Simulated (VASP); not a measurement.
Wanted: the native input for a VASP 6.6.1 run.

| Item | Value |
| --- | --- |
| Task | single point |
| Functional | PBE |
| Potentials or basis | VASP PAW PBE potentials, release 64 (In_d, Ru_pv) |
| Cutoff | 520 eV |
| k mesh | 3 × 3 × 3 |
| Occupations | gaussian, width 0.1 eV |
| Spin | no spin polarisation |
| Dipole correction | no |
| Further INCAR settings | ALGO = Fast; EDIFF = 1e-07; NBANDS = 65 |

The structure of InRu3 lies in POSCAR:

```
InRu3
1.0
    3.3352251000      1.9255931100      4.0816825200
   -3.3352251000      1.9255931100      4.0816825200
    0.0000000000     -3.8511862200      4.0816825200
In Ru
2 6
Direct
    0.0000000000      0.0000000000      0.0000000000
    0.5000000000      0.5000000000      0.5000000000
    0.6515759800      0.8484240200      0.2500000000
    0.2500000000      0.6515759800      0.8484240200
    0.8484240200      0.2500000000      0.6515759800
    0.3484240200      0.1515759800      0.7500000000
    0.7500000000      0.3484240200      0.1515759800
    0.1515759800      0.7500000000      0.3484240200
```

The cell was generated, and may not be a known phase.

One way to write it, as run:

INCAR

```
SYSTEM = InRu3
ALGO     = Fast           ! electronic algorithm
EDIFF    = 1E-7           ! SCF threshold, eV
ENCUT    = 520            ! plane-wave cutoff, eV
GGA      = PE             ! functional
ISIF     = 2              ! what is computed and relaxed
ISMEAR   = 0              ! smearing method
LASPH    = .True.         ! aspherical terms in the spheres
LCHARG   = .False.        ! write CHGCAR
LREAL    = .False.        ! projectors in reciprocal space
LWAVE    = .False.        ! write WAVECAR
NBANDS   = 65             ! bands
NELM     = 80             ! most SCF steps
PREC     = Accurate       ! precision mode
SIGMA    = 0.1            ! smearing width, eV
```

KPOINTS

```
k-points
0
Gamma
  3 3 3
  0 0 0
```

Potentials or basis: VASP PAW PBE potentials, release 64 (In_d, Ru_pv).

Run with:

```console
$ cat potpaw_PBE.64/In_d/POTCAR potpaw_PBE.64/Ru_pv/POTCAR > POTCAR
$ mpirun -np 1 vasp_std > vasp.out
```

It gave:

```yaml
Pressure: 35.0 GPa
Largest_force: 3.803 eV/Å
Band_gap_on_the_k_mesh: zero (bands 55 and 56 overlap by 0.15 eV)
```

Caveat: the k points lie up to 0.40 Å⁻¹ apart; spin-orbit coupling is left out, which moves the levels of the heavy elements; forces of over 1 eV/Å act on the atoms, so gaps and moduli don't describe the material at rest.

Run time: 110 s on 1 thread of Oxide Virtual Turin-like Processor, on a shared host, peak memory 0.24 GiB.
